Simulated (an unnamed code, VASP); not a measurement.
# MoS2 in VASP and in the unnamed code

INCAR

```
SYSTEM = MoS2
PREC = Accurate
ENCUT = 520
EDIFF = 1E-7
ISMEAR = -1
SIGMA = 0.02
LREAL = .FALSE.
LASPH = .TRUE.
NELM = 150
ALGO = Normal
ISIF = 2
LWAVE = .FALSE.
LCHARG = .FALSE.
MAGMOM = 0 0 0 0 0 0 0 0 0
LORBIT = 11
LSORBIT = .TRUE.
GGA_COMPAT = .FALSE.
LORBMOM = .TRUE.
LMAXMIX = 4
GGA = PE
NBANDS = 39
```

The input KPOINTS:

```
Automatic mesh
0
G
  12 12 4
  0 0 0
```

Contents of POSCAR:

```
MoS2
1.0
    3.1709601090      0.0000000000      0.0000000000
   -1.5854800545      2.7461320088      0.0000000000
    0.0000000000      0.0000000000      6.8100356761
Mo S
1 2
Direct
    0.0000000000      0.0000000000      0.0000000000
    0.3333333333      0.6666666667      0.2285274094
    0.3333333333      0.6666666667      0.7714725906
```

Input for the unnamed code:

```yaml
crystal:
  lattice:
    - [3.170960109, 0.0, 0.0]
    - [-1.5854800545, 2.7461320088, 0.0]
    - [0.0, 0.0, 6.8100356761]
  atoms:
    - { symbol: Mo, position: [0.0, 0.0, 0.0] }
    - { symbol: S, position: [0.3333333333, 0.6666666667, 0.2285274094] }
    - { symbol: S, position: [0.3333333333, 0.6666666667, 0.7714725906] }
kpoints:
  mp_grid: { grid: [12, 12, 4] }
  band_path:
    path:
      - [0.0, 0.0, 0.0]
      - [0.5, 0.0, 0.0]
      - [0.3333333333, 0.3333333333, 0.0]
      - [0.0, 0.0, 0.5]
      - [0.5, 0.0, 0.5]
      - [0.3333333333, 0.3333333333, 0.5]
    npoints: 1
hamiltonian:
  xc: pbe
scf:
  occupations: { method: fermi_dirac, width: 0.02 }
  n_extra_bands: 8
magnetization:
  noncollinear: true
  spin_orbit: true
output:
  forces: true
  stress: true
  eigenvalues: true
  write_density: true
  write_potential: true
  elf: true
  volumetric_format: npy
```

Alike in both runs: task single point; functional PBE; k mesh 12 × 12 × 4; occupations fermi-dirac, width 0.02 eV; non-collinear spin, spin-orbit coupling.

```csv
,VASP,unnamed code
version,VASP 6.6.1,unnamed code
potentials or method,"VASP PAW PBE potentials, release 64 (Mo_sv, S)","plane waves, PAW"
plane-wave cutoff (eV),520,420
valence electrons in the cell,26,26
```

The unnamed code gave:

- pressure (GPa): 2.1
- traceless stress, the component that is largest in VASP (GPa): 0.69
- rms of the force components (eV/Å): 0.065

Task: Which values does VASP return?

Result: Pressure (GPa): 2.0; traceless stress, the component that is largest in VASP (GPa): 0.65; rms of the force components (eV/Å): 0.060.

Atom by atom the forces differ by 0.005 eV/Å (rms over components).

How long it took:

- unnamed code: 23 s of wall time on 2 threads of an Arm Neoverse V1, started by `dft run input.yaml --threads 2 --pin off --max-ram 2211MiB --backend cpu --events-out ev --progress --plain --runs-dir out`.

Each time is that of a single run on a host shared with other jobs, which can slow it. A run may also have computed things that aren't shown. The unnamed code was a development build. These times show the scale of the cost.
